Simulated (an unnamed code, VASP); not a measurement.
## InAs: VASP beside the unnamed code

File INCAR:

```
PREC = Accurate ; ENCUT = 500
EDIFF = 1E-6 ; ISMEAR = -1
SIGMA = 0.1 ; LREAL = False
LASPH = True ; NELM = 200
ALGO = Normal ; ISIF = 2
LWAVE = False ; LCHARG = True
LNONCOLLINEAR = True ; MAGMOM = 0 0 0 0 0 0
LORBIT = 11 ; LSORBIT = True
GGA_COMPAT = False ; LORBMOM = True
GGA = PS ; LVHAR = True
NBANDS = 30
```

File KPOINTS:

```
regular mesh
0
Gamma
  12 12 12
```

File POSCAR:

```
InAs
1.0
    0.0000000000      3.0439245820      3.0439245820
    3.0439245820      0.0000000000      3.0439245820
    3.0439245820      3.0439245820      0.0000000000
In As
1 1
Direct
    0.0000000000      0.0000000000      0.0000000000
    0.7500000000      0.7500000000      0.7500000000
```

Input for the unnamed code:

```yaml
crystal:
  lattice:
    - [0.0, 3.04392458196, 3.04392458196]
    - [3.04392458196, 0.0, 3.04392458196]
    - [3.04392458196, 3.04392458196, 0.0]
  atoms:
    - { symbol: In, position: [0.0, 0.0, 0.0] }
    - { symbol: As, position: [0.75, 0.75, 0.75] }
kpoints:
  mp_grid: { grid: [12, 12, 12] }
scf:
  occupations: { method: fermi_dirac, width: 0.1 }
hamiltonian:
  xc: pbesol
  pseudopotentials: { kind: all_electron, lapw: { basis_error: 0.001 } }
magnetization:
  noncollinear: true
  spin_orbit: true
output:
  forces: true
  stress: true
  eigenvalues: true
  eigenstates:
    nscf_kmesh: { grid: [12, 12, 12] }
    de_dk: true
    e_range: [-14, 14]
  optics:
    e_range: [0, 25]
    de: 0.2
    sigma: 0.15
    bands: { spectra_wanted_up_to: 25 }
    nscf_kmesh: { grid: [12, 12, 12] }
    drude_damping: 0.05
checkpoint:
  write: ck
  write_wavefunctions: false
```

Alike in both runs: task single point; functional PBEsol; k mesh 12 × 12 × 12; occupations fermi-dirac, width 0.1 eV; non-collinear spin, spin-orbit coupling.

|  | VASP | unnamed code |
| --- | --- | --- |
| version | VASP 6.6.1 | unnamed code |
| potentials or method | VASP PAW PBE potentials, release 64 (In_d, As), cutoff 500 eV | all-electron LAPW |

```tsv
	VASP	unnamed code	unnamed code less VASP
pressure (GPa)	0.0	-0.1	-0.11
```

VASP's potentials were made for PBE, not for PBEsol. The unnamed code ran all-electron here, and VASP with PAW potentials. The unnamed code's warnings: optics on partly filled bands.

Time and hardware:

- unnamed code: 9.8 min of wall time on 1 thread of an Arm Neoverse V2, started by `dft run input.yaml --threads 1 --pin off --max-ram 3072MiB --backend cpu --events-out ev --progress --plain --runs-dir out`.

Each time is that of a single run on a host shared with other jobs, which can slow it. A run may also have computed things that aren't shown. The unnamed code was a development build. These times show the scale of the cost.
